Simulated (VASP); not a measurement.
Here is a VASP 6.6.1 calculation.

The input INCAR:

```
  PREC = Accurate
  ENCUT = 400
  EDIFF = 1E-6
  ISMEAR = 0
  SIGMA = 0.02
  LREAL = F
  LASPH = T
  NELM = 120
  ALGO = Normal
  ISIF = 2
  LWAVE = F
  LCHARG = F
  LDIPOL = T
  IDIPOL = 3
  DIPOL = 0.5 0.5 0.500
  GGA = PE
  IVDW = 12
  NBANDS = 11
  GGA_COMPAT = F
  NELMDL = -8
```

The input KPOINTS:

```
Automatic mesh
0
Gamma
  9 9 1
```

File POSCAR:

```
AlAs
1.0
    4.0470000000      0.0000000000      0.0000000000
   -2.0235000000      3.5048048091      0.0000000000
    0.0000000000      0.0000000000     28.0000000000
Al As
1 1
Direct
    0.3333333333      0.6666666667      0.5051071429
    0.6666666667      0.3333333333      0.4948928571
```

Potentials or basis: VASP PAW PBE potentials, release 64 (Al, As).

The run is started by

```console
$ cat potpaw_PBE.64/Al/POTCAR potpaw_PBE.64/As/POTCAR > POTCAR
$ mpirun -np 1 vasp_std > vasp.out
```

(1) What does it give for the band gap on the k mesh?

(2) What does it give for the dispersion energy per atom?

## Answers

(1) 1.62 eV (least direct gap 2.28 eV).

(2) -0.131 eV.

The PBE+D3(BJ) single point behind this (2 atoms in its input) took 37 s on one MPI rank of Intel Xeon 6975P-C (Granite Rapids). The host was shared with other jobs.
